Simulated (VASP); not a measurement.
The system is AgCl (rocksalt type).

```
CELL_PARAMETERS angstrom
0.00000 2.80520 2.80520
2.80520 0.00000 2.80520
2.80520 2.80520 0.00000
ATOMIC_POSITIONS crystal
Ag 0.00000 0.00000 0.00000
Cl 0.50000 0.50000 0.50000
```

Program: VASP 6.6.1. Alike in all runs: potentials or basis VASP PAW PBE potentials, release 64 (Ag, Cl); no spin polarisation; cell as given; k mesh 12 × 12 × 12; cutoff (eV) 520; smearing fermi-dirac 0.08 eV.

Question: Order these runs on this cell by their band gap on the k mesh, lowest first.
A. level PBEsol
B. level r2SCAN
C. level PBE

Answer: A (0.74 eV), C (0.92 eV), B (1.43 eV).

Caveats: the cell stands under tension (at least some runs); semilocal functionals underestimate gaps, and a narrow one can read as zero (at least some runs).

A k mesh can miss the band edges.

Timing: 3 timed runs behind this (inputs of 2 atoms) took 19 s to 1.9 min of wall time each, on one MPI rank of Intel Xeon 6975P-C (Granite Rapids). Of these: PBE single point, 19 s. The hosts were shared with other jobs.
